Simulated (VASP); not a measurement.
# PdC3 (Im-3m) in VASP: notebook

PdC3 is run at these levels: PBE; tasks: single point, relaxation of cell and atoms.

Everything below comes from runs of VASP 6.6.1. Logs are shortened: lines on timing, memory, paths and dates and some standing lists are left out, and cuts for length are marked.

## 1. The cell of the first run

The structure is cubic, space group Im-3m (No. 229). Conventional cell: a = 4.135 Å, b = 4.135 Å, c = 4.135 Å, α = 90.00°, β = 90.00°, γ = 90.00°. Pd (site symmetry m-3m) has 6 C at 2.07 Å within 2.7 Å. C (site symmetry 4/mmm) has 2 Pd at 2.07 Å and 4 C at 2.07 Å within 2.7 Å.

The cell was generated, and may not be a known phase.

## 2. Single point, PBE

Contents of INCAR:

```
SYSTEM = PdC3
ALGO = Normal ; EDIFF = 1E-6
ENCUT = 600 ; GGA = PE
GGA_COMPAT = .FALSE. ; ISIF = 2
ISMEAR = 0 ; LASPH = .TRUE.
LCHARG = .FALSE. ; LREAL = .FALSE.
LWAVE = .FALSE. ; NBANDS = 19
NELM = 120 ; PREC = Accurate
SIGMA = 0.1
```

Contents of KPOINTS:

```
k-points
0
G
  6 6 6
  0 0 0
```

Contents of POSCAR:

```
PdC3
1.0
   -2.0675029720      2.0675029720      2.0675029720
    2.0675029720     -2.0675029720      2.0675029720
    2.0675029720      2.0675029720     -2.0675029720
Pd C
1 3
Direct
    0.0000000000      0.0000000000      0.0000000000
    0.0000000000      0.5000000000      0.5000000000
    0.5000000000      0.0000000000      0.5000000000
    0.5000000000      0.5000000000      0.0000000000
```

Potentials or basis: VASP PAW PBE potentials, release 64 (Pd, C).

Run with:

```bash
$ cat potpaw_PBE.64/Pd/POTCAR potpaw_PBE.64/C/POTCAR > POTCAR
$ mpirun -np 1 vasp_std > vasp.out
```

OUTCAR:

```text
SYSTEM = PdC3
   EDIFF = 1E-6
   ENCUT = 600
   GGA = PE
   ISIF = 2
   ISMEAR = 0
   LASPH = .TRUE.
   LREAL = .FALSE.
   NELM = 120
   PREC = Accurate

 ion  position               nearest neighbor table
   1  0.000  0.000  0.000-   2 2.07   3 2.07   4 2.07   2 2.07   3 2.07   4 2.07
   2  0.000  0.500  0.500-   1 2.07   3 2.07   4 2.07   1 2.07   4 2.07   3 2.07
   3  0.500  0.000  0.500-   1 2.07   2 2.07   4 2.07   4 2.07   1 2.07   2 2.07
   4  0.500  0.500  0.000-   1 2.07   2 2.07   3 2.07   3 2.07   2 2.07   1 2.07

  LATTYP: Found a body centered cubic cell.
 ALAT       =     4.1350059440

  Lattice vectors:

 A1 = (  -2.0675029720,   2.0675029720,   2.0675029720)
 A2 = (   2.0675029720,  -2.0675029720,   2.0675029720)
 A3 = (   2.0675029720,   2.0675029720,  -2.0675029720)

Analysis of symmetry for initial positions (statically):
=====================================================================
 Subroutine PRICEL returns:
 Original cell was already a primitive cell.

 Routine SETGRP: Setting up the symmetry group for a
 body centered cubic supercell.

 Subroutine GETGRP returns: Found 48 space group operations
 (whereof 48 operations were pure point group operations)
 out of a pool of 48 trial point group operations.

The static configuration has the point symmetry O_h .

Analysis of symmetry for dynamics (positions and initial velocities):
=====================================================================
 Subroutine PRICEL returns:
 Original cell was already a primitive cell.

 Routine SETGRP: Setting up the symmetry group for a
 body centered cubic supercell.

 Subroutine GETGRP returns: Found 48 space group operations
 (whereof 48 operations were pure point group operations)
 out of a pool of 48 trial point group operations.

The dynamic configuration has the point symmetry O_h .

 Subroutine INISYM returns: Found 48 space group operations
 (whereof 48 operations are pure point group operations),
 and found     1 'primitive' translations

----------------------------------------------------------------------------------------

                                     Primitive cell

  volume of cell :      35.3507

  direct lattice vectors                    reciprocal lattice vectors
    -2.067502972  2.067502972  2.067502972     0.000000000  0.241837621  0.241837621
     2.067502972 -2.067502972  2.067502972     0.241837621  0.000000000  0.241837621
     2.067502972  2.067502972 -2.067502972     0.241837621  0.241837621  0.000000000

  length of vectors
     3.581020192  3.581020192  3.581020192     0.342010043  0.342010043  0.342010043

  position of ions in fractional coordinates (direct lattice)
     0.000000000  0.000000000  0.000000000
     0.000000000  0.500000000  0.500000000
     0.500000000  0.000000000  0.500000000
     0.500000000  0.500000000  0.000000000

  ion indices of the primitive-cell ions
   primitive index   ion index
                 1           1
                 2           2
                 3           3
                 4           4

----------------------------------------------------------------------------------------

 KPOINTS: k-points

Automatic generation of k-mesh.
 Grid dimensions read from file:
 generate k-points for:    6    6    6

 Generating k-lattice:

  Cartesian coordinates                     Fractional coordinates (reciprocal lattice)
     0.000000000  0.040306270  0.040306270     0.166666667  0.000000000  0.000000000
     0.040306270  0.000000000  0.040306270     0.000000000  0.166666667  0.000000000
     0.040306270  0.040306270  0.000000000     0.000000000  0.000000000  0.166666667

  Length of vectors
     0.057001674  0.057001674  0.057001674

  Shift w.r.t. Gamma in fractional coordinates (k-lattice)
     0.000000000  0.000000000  0.000000000

 Subroutine IBZKPT returns following result:
 ===========================================

 Found     16 irreducible k-points:

 Following reciprocal coordinates:
            Coordinates               Weight
  0.000000  0.000000  0.000000      1.000000
  0.166667  0.000000  0.000000     12.000000
  0.333333  0.000000  0.000000     12.000000
  0.500000  0.000000  0.000000      6.000000
  0.166667  0.166667  0.000000     24.000000
  0.333333  0.166667  0.000000     48.000000
[... 8 lines left out ...]
  0.500000  0.500000  0.333333     12.000000
  0.500000  0.500000  0.500000      1.000000
   k-points           NKPTS =     16   k-points in BZ     NKDIM =     16   number of bands    NBANDS=     19
   number of dos      NEDOS =    301   number of ions     NIONS =      4
   total plane-waves  NPLWV =  27000
   dimension x,y,z NGX =    30 NGY =   30 NGZ =   30
   dimension x,y,z NGXF=    60 NGYF=   60 NGZF=   60
   ions per type =               1   3
   NGX,Y,Z   is equivalent  to a cutoff of  13.93, 13.93, 13.93 a.u.
   NGXF,Y,Z  is equivalent  to a cutoff of  27.85, 27.85, 27.85 a.u.
 SYSTEM =  PdC3
   PREC   = accura    normal or accurate (medium, high low for compatibility)
   ISTART =      0    job   : 0-new  1-cont  2-samecut
   ICHARG =      2    charge: 1-file 2-atom 10-const
   ISPIN  =      1    spin polarized calculation?
   LNONCOLLINEAR =      F non collinear calculations
   LSORBIT =      F    spin-orbit coupling
   LASPH  =      T    aspherical Exc in radial PAW
   ENCUT  =  600.0 eV  44.10 Ry    6.64 a.u.   7.15  7.15  7.15*2*pi/ulx,y,z
   NELM   =    120;   NELMIN=  2; NELMDL= -5     # of ELM steps
   EDIFF  = 0.1E-05   stopping-criterion for ELM
   LREAL  =      F    real-space projection
   EDIFFG = 0.1E-04   stopping-criterion for IOM
   NSW    =      0    number of steps for IOM
   IBRION =     -1    ionic relax: 0-MD 1-quasi-New 2-CG
   NFREE  =      0    steps in history (QN), initial steepest desc. (CG)
   ISIF   =      2    stress and relaxation
   ISYM   =      2    0-nonsym 1-usesym 2-fastsym
   POTIM  = 0.5000    time-step for ionic-motion
   TEBEG  =    0.0;   TEEND  =   0.0 temperature during run
   PSTRESS=    0.0 pullay stress
   NELECT =      22.0000    total number of electrons
   NUPDOWN=      -1.0000    fix difference up-down
   EMIN   =  10.00;   EMAX   =-10.00  energy-range for DOS
   EFERMI =   0.00;   METHOD = LEGACY
   ISMEAR =     0;   SIGMA  =   0.10  broadening in eV -4-tet -1-fermi 0-gaus
   EFERMI_NEDOS =   21; number of points for ismear=-14 and -15
   IALGO  =     38    algorithm
   IMIX   =      4    mixing-type and parameters
     AMIX     =   0.40;   BMIX     =  1.00
     AMIX_MAG =   1.60;   BMIX_MAG =  1.00
  volume/ion in A,a.u.               =       8.84        59.64
  Fermi-wavevector in a.u.,A,eV,Ry     =   1.397707  2.641284 26.580149  1.953586
  Thomas-Fermi vector in A             =   2.520937
   LORBIT       =      0    0 simple, 1 ext, 2 COOP (PROOUT), +10 PAW based schemes
   GGA     = PE    functional components
   LHFCALC =     F    Hartree Fock is set to
   AEXX    =    0.0000 exact exchange contribution
   IVDW    =     0    specifies the selected vdW correction
   LEPSILON=     F    determine dielectric tensor
   LRPA    =     F    only Hartree local field effects (RPA)
 non-spin polarized calculation
 Gauss-broadening in eV      SIGMA  =   0.10
  energy-cutoff  :      600.00
  volume of cell :       35.35
 maximum number of plane-waves:      1205
 NGX is ok and might be reduce to    30

 number of electron      22.0000000 magnetization

 Free energy of the ion-electron system (eV)
  ---------------------------------------------------
  ext. energy  EPLUGINS =         0.00000000
  ---------------------------------------------------
  free energy    TOTEN  =       -22.83727433 eV

  energy without entropy =      -22.82919962  energy(sigma->0) =      -22.83323698

 E-fermi :   8.7303     XC(G=0): -12.9548

 val. band max:        8.7023152411   @ k =   0.3333   0.0000   0.0000
 cond. band min:       8.8430364236   @ k =   0.1667   0.1667   0.0000
 fundamental gap:      0.1407211825
 Fermi energy:         8.7302759959

 k-point     1 :       0.0000    0.0000    0.0000
  band No.  band energies     occupation
      1      -7.0789      2.00000
      2       0.7527      2.00000
      3       0.7527      2.00000
      4       4.3734      2.00000
      5       4.3734      2.00000
      6       4.3734      2.00000
[... 11 lines left out ...]
     18      18.7243      0.00000
     19      20.9451      0.00000

 k-point     2 :       0.1667    0.0000    0.0000
  band No.  band energies     occupation
      1      -6.6663      2.00000
      2      -0.1566      2.00000
      3       0.7194      2.00000
      4       3.1107      2.00000
      5       3.5408      2.00000
      6       4.5531      2.00000
[... 11 lines left out ...]
     18      19.6140      0.00000
     19      20.9898      0.00000

 k-point     3 :       0.3333    0.0000    0.0000
  band No.  band energies     occupation
      1      -5.5027      2.00000
      2      -1.9031      2.00000
      3       0.9377      2.00000
      4       2.1622      2.00000
      5       2.7979      2.00000
      6       3.4004      2.00000
[... 11 lines left out ...]
     18      20.8052      0.00000
     19      20.9028      0.00000

 k-point     4 :       0.5000    0.0000    0.0000
  band No.  band energies     occupation
      1      -4.0347      2.00000
      2      -3.5407      2.00000
      3       1.4824      2.00000
      4       1.8307      2.00000
      5       2.1932      2.00000
      6       2.2274      2.00000
[... 231 lines left out ...]
     18      22.3874      0.00000
     19      22.7721      0.00000

 k-point    15 :       0.5000    0.5000    0.3333
  band No.  band energies     occupation
      1      -3.7374      2.00000
      2      -3.4682      2.00000
      3       0.7030      2.00000
      4       1.9425      2.00000
      5       2.2693      2.00000
      6       4.4480      2.00000
[... 11 lines left out ...]
     18      21.6595      0.00000
     19      23.1193      0.00000

 k-point    16 :       0.5000    0.5000    0.5000
  band No.  band energies     occupation
      1      -3.6007      2.00000
      2      -3.6007      2.00000
      3       1.9867      2.00000
      4       1.9867      2.00000
      5       1.9867      2.00000
      6       3.2304      2.00000
[... 11 lines left out ...]
     18      20.8822      0.00000
     19      25.6546      0.00000

------------------------ aborting loop because EDIFF is reached ----------------------------------------

  FORCE on cell =-STRESS in cart. coord.  units (eV):
  Direction    XX          YY          ZZ          XY          YZ          ZX
  --------------------------------------------------------------------------------------
  -------------------------------------------------------------------------------------
  Total       -0.1061569     -0.1061569     -0.1061569      0.0000000      0.0000000     -0.0000000
  in kB       -4.8112762     -4.8112762     -4.8112762      0.0000000      0.0000000     -0.0000000
  external PRESSURE =      -4.8112762 kB  Pullay stress =       0.0000000 kB

 VOLUME and BASIS-vectors are now :
 -----------------------------------------------------------------------------
  energy-cutoff  :      600.00
  volume of cell :       35.35
      direct lattice vectors                 reciprocal lattice vectors
    -2.067502972  2.067502972  2.067502972     0.000000000  0.241837621  0.241837621
     2.067502972 -2.067502972  2.067502972     0.241837621  0.000000000  0.241837621
     2.067502972  2.067502972 -2.067502972     0.241837621  0.241837621  0.000000000

 POSITION                                       TOTAL-FORCE (eV/Angst)
 -----------------------------------------------------------------------------------
      0.00000      0.00000      0.00000         0.000000      0.000000      0.000000
      2.06750      0.00000      0.00000        -0.000000     -0.000000      0.000000
      0.00000      2.06750      0.00000         0.000000     -0.000000     -0.000000
      0.00000      0.00000      2.06750        -0.000000      0.000000     -0.000000
 -----------------------------------------------------------------------------------
    total drift:                                0.000000     -0.000000      0.000000

  FREE ENERGIE OF THE ION-ELECTRON SYSTEM (eV)
  ---------------------------------------------------
  free  energy   TOTEN  =       -22.8372743300 eV

  energy  without entropy=      -22.8291996219  energy(sigma->0) =      -22.83323698
```

It took 19 s on 1 thread of Intel Xeon (Emerald Rapids), shared host; peak memory 0.17 GiB.

What came out:

| Item | Value |
| --- | --- |
| Free energy | -22.8373 eV |
| Pressure | -0.5 GPa |
| Band gap on the k mesh | zero (bands 11 and 12 overlap by 1.96 eV) |

## 3. Relaxation of cell and atoms, PBE

This run uses another cell than the first one, of 12.26 Å³/atom.

Contents of INCAR:

```
ALGO     = Normal         # electronic algorithm
EDIFF    = 1E-7           # SCF threshold, eV
EDIFFG   = -0.04          # ionic threshold
ENCUT    = 600            # plane-wave cutoff, eV
GGA      = PE             # functional
GGA_COMPAT= False        
IBRION   = 2              # ionic algorithm
ISIF     = 3              # what is computed and relaxed
ISMEAR   = 0              # smearing method
LASPH    = True           # aspherical terms in the spheres
LCHARG   = False          # write CHGCAR
LREAL    = False          # projectors in reciprocal space
LWAVE    = False          # write WAVECAR
NELM     = 120            # most SCF steps
NELMIN   = 4            
NSW      = 90             # ionic steps
PREC     = Accurate       # precision mode
SIGMA    = 0.1            # smearing width, eV
```

Contents of KPOINTS:

```
k-points
0
Gamma
  6 6 6
```

Contents of POSCAR:

```
PdC3
1.0
   -2.3056635700      2.3056635700      2.3056635700
    2.3056635700     -2.3056635700      2.3056635700
    2.3056635700      2.3056635700     -2.3056635700
Pd C
1 3
Direct
    0.0000000000      0.0000000000      0.0000000000
    0.0000000000      0.5000000000      0.5000000000
    0.5000000000      0.0000000000      0.5000000000
    0.5000000000      0.5000000000      0.0000000000
```

Potentials or basis: VASP PAW PBE potentials, release 64 (Pd, C).

Run with:

```bash
$ cat potpaw_PBE.64/Pd/POTCAR potpaw_PBE.64/C/POTCAR > POTCAR
$ mpirun -np 1 vasp_std > vasp.out
```

Wall time 44 s (1 thread of Intel Xeon (Emerald Rapids), shared host); peak memory 0.19 GiB.

Results (log left out):

```yaml
Free_energy: -22.8526 eV
Relaxed_volume: 8.83 Å³/atom
Relaxed_cell: a = 3.580 Å, b = 3.580 Å, c = 3.580 Å, α = 109.47°, β = 109.47°, γ = 109.47°
Space_group_after_relaxing_to_0.1_Å: Im-3m (No. 229)
Energy_gained_by_relaxing: 520.8 meV/atom
Ionic_steps: 3
Pressure_after_relaxing: -0.3 GPa
Band_gap_on_the_k_mesh: zero (bands 11 and 12 overlap by 1.97 eV)
```

Step by step:
```
step  energy change (eV)  largest force (eV/Å)  pressure (GPa)  volume (Å³)
   1              0.0000                0.0000          -34.86        49.03
   2             -1.8821                0.0000           24.51        32.43
   3             -2.0831                0.0000           -0.28        35.32
```

Final structure:
```
CELL_PARAMETERS angstrom
-2.06697 2.06697 2.06697
2.06697 -2.06697 2.06697
2.06697 2.06697 -2.06697
ATOMIC_POSITIONS crystal
Pd 0.00000 0.00000 0.00000
C 0.00000 0.50000 0.50000
C 0.50000 0.00000 0.50000
C 0.50000 0.50000 0.00000
```

Levels at points of the mesh, in eV from the Fermi level:
| k point | band 9 | band 10 | band 11 | band 12 | band 13 | band 14 |
| --- | --- | --- | --- | --- | --- | --- |
| (0.00, 0.00, 0.00) | -4.02 | -0.84 | -0.84 | -0.84 | 0.19 | 0.19 |
| (0.50, 0.00, 0.00) | -1.83 | -0.86 | 0.71 | 1.17 | 1.72 | 2.16 |
| (0.50, 0.50, 0.50) | -3.42 | -1.00 | -1.00 | 0.94 | 0.94 | 0.94 |

Caveat: the volume moved by over 15 % at a fixed basis, so the end points are rough.

The gap in the log of VASP goes by the Fermi energy; the results here count the filled bands.